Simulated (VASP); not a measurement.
NaCl: vibrations by perturbation theory with PBE

System: NaCl, a sheet with vacuum.

```
CELL_PARAMETERS angstrom
4.54201 0.00000 0.00000
-2.27100 3.93350 0.00000
0.00000 0.00000 25.45122
ATOMIC_POSITIONS crystal
Na 0.00000 0.00000 0.29468
Cl 0.66667 0.33333 0.29468
```

* Program: VASP 6.6.1
* Task: vibrations by perturbation theory
* Functional: PBE
* Potentials or basis: VASP PAW PBE potentials, release 64 (Na_pv, Cl)
* Cutoff: 520 eV
* k mesh: 6 × 6 × 1
* Occupations: gaussian, width 0.01 eV
* Spin: no spin polarisation
* Dipole correction: no
* Further INCAR settings: ALGO = Normal; EDIFF = 1e-08; NELMDL = -8; IBRION = 8; NSW = 1

* Highest phonon frequency at Γ, LO-TO splitting left out: 238 cm⁻¹

Phonon frequencies in cm⁻¹ (negative: imaginary):
| q point | frequencies |
| --- | --- |
| (0.000, 0.000, 0.000) | 0 0 0 112 238 238 |

It took 20 min on 1 thread of Intel(R) Xeon(R) Platinum 8259CL CPU @ 2.50GHz (Skylake/Cascade Lake), with other jobs on the host, peak memory 0.89 GiB.
